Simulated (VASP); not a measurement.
Input of a VASP 6.6.1 run:

The input INCAR:

```
PREC = Accurate
ENCUT = 520
EDIFF = 1E-6
ISMEAR = -1
SIGMA = 0.039
LREAL = Auto
LASPH = T
NELM = 100
ALGO = Normal
ISIF = 2
LWAVE = F
LCHARG = F
GGA = PS
NBANDS = 110
```

The input KPOINTS:

```
Automatic mesh
0
Gamma
  2 2 2
```

The input POSCAR:

```
LuGaP2
1.0
    7.4992690000      0.0000000000      0.0000000000
    0.0000000000      7.4992690000      0.0000000000
    0.0000000000      0.0000000000      5.5092030000
Ga P Lu
4 8 4
Direct
    0.0022211498      0.0080991894     -0.0154526889
   -0.0033344583      0.4995278873     -0.0001884120
    0.4950199813      0.0032531171      0.0052174516
    0.5040288593      0.5075461355     -0.0014156313
    0.0012239860      0.0013385305      0.5005671419
    0.2492224242      0.2551895391      0.0081614346
   -0.0061780688      0.4997756448      0.4965605733
    0.2445260998      0.7454705252      0.0054962578
    0.4913185538     -0.0071462965      0.5090077458
    0.7486787046      0.2570399862      0.0113891247
    0.5008824193      0.4918678074      0.4964447671
    0.7467967878      0.7500852416     -0.0102898731
    0.2508511163      0.2483440719      0.4984893459
    0.2505054826      0.7487837815      0.4995390440
    0.7562867794      0.2479829701      0.5005671419
    0.7471448217      0.7500440376      0.5019219658
```

Potentials or basis: VASP PAW PBE potentials, release 64 (Ga_d, P, Lu).

The run is started by

```bash
$ cat potpaw_PBE.64/Ga_d/POTCAR potpaw_PBE.64/P/POTCAR potpaw_PBE.64/Lu/POTCAR > POTCAR
$ mpirun -np 1 vasp_std > vasp.out
```

(1) Predict the band gap on the k mesh.

(2) Predict the pressure.

Answers

(1) zero (bands 96 and 97 overlap by 0.55 eV).

(2) -0.3 GPa.

Caveat: the k points lie up to 0.57 Å⁻¹ apart, too coarse for converged energies and pressures of a metal; the atoms stand as in a frame of molecular dynamics; the PAW data sets were made with another functional, which shifts forces and pressure a little; spin-orbit coupling is left out, which moves the levels of the heavy elements.

The PBEsol single point behind this (16 atoms in its input) took 19 min (wall time) on one MPI rank of virtual AMD Turin. The host was shared, so the time is rough.
